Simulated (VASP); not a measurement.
**Mo4C3: single point with PBE**

The system is Mo4C3.

```
Mo C
1.0
    -0.00210    3.06353    3.06384
     4.26581    0.00061    3.06626
     4.26708    3.06401    0.00256
Mo C
4 3
Direct
  0.13432 0.65133 0.79450
  0.39277 0.89353 0.03500
  0.65166 0.13405 0.27740
  0.89328 0.39268 0.53587
  0.14284 0.14280 0.28570
  0.64276 0.64275 0.78577
  0.89237 0.89286 0.03577
```

```yaml
Program: VASP 6.6.1
Task: single point
Functional: PBE
Potentials_or_basis: VASP PAW PBE potentials, release 64 (Mo_sv, C)
Cutoff: 520 eV
k_mesh: 4 × 4 × 4
Occupations: gaussian, width 0.2 eV
Spin: no spin polarisation
```

```yaml
Pressure: 0.4 GPa
Largest_force: 0.019 eV/Å
Band_gap_on_the_k_mesh: zero (bands 34 and 35 overlap by 0.86 eV)
```

Forces on the atoms (eV/Å):
```
Mo  -0.018 -0.006  0.001
Mo   0.001  0.004 -0.007
Mo   0.014 -0.011 -0.001
Mo   0.000 -0.005  0.002
C    0.004  0.006  0.001
C    0.002  0.005  0.000
C   -0.002  0.008  0.004
```

Stress tensor (GPa, compression positive):
```
 0.44  0.00 -0.01
 0.00  0.35 -0.01
-0.01 -0.01  0.32
```

Levels at points of the mesh, in eV from the Fermi level:
```tsv
k point	band 31	band 32	band 33	band 34	band 35	band 36	band 37	band 38
(0.00, 0.00, 0.00)	-1.85	-1.26	-1.26	-0.66	-0.35	0.75	0.75	1.30
(0.50, 0.00, 0.00)	-1.62	-0.85	-0.80	-0.73	0.58	0.72	0.94	1.02
(0.50, 0.50, 0.50)	-1.62	-0.85	-0.80	-0.73	0.58	0.72	0.94	1.02
(0.00, 0.50, 0.00)	-1.62	-0.85	-0.80	-0.73	0.58	0.72	0.94	1.02
(0.00, 0.00, 0.50)	-1.62	-0.85	-0.80	-0.73	0.58	0.72	0.94	1.02
(0.50, 0.50, 0.00)	-1.58	-1.39	-0.27	0.02	0.91	1.23	1.35	1.40
(0.50, 0.00, 0.50)	-1.58	-1.39	-0.27	0.02	0.91	1.23	1.35	1.40
(0.00, 0.50, 0.50)	-2.72	-2.72	-1.63	-0.07	0.46	1.08	1.08	1.14
```

Wall time 67 s on 1 thread of Intel(R) Xeon(R) 6975P-C (Granite Rapids), with other jobs on the host, peak memory 0.26 GiB.

Caveat: the k points lie up to 0.41 Å⁻¹ apart, too coarse for converged energies and pressures of a metal.
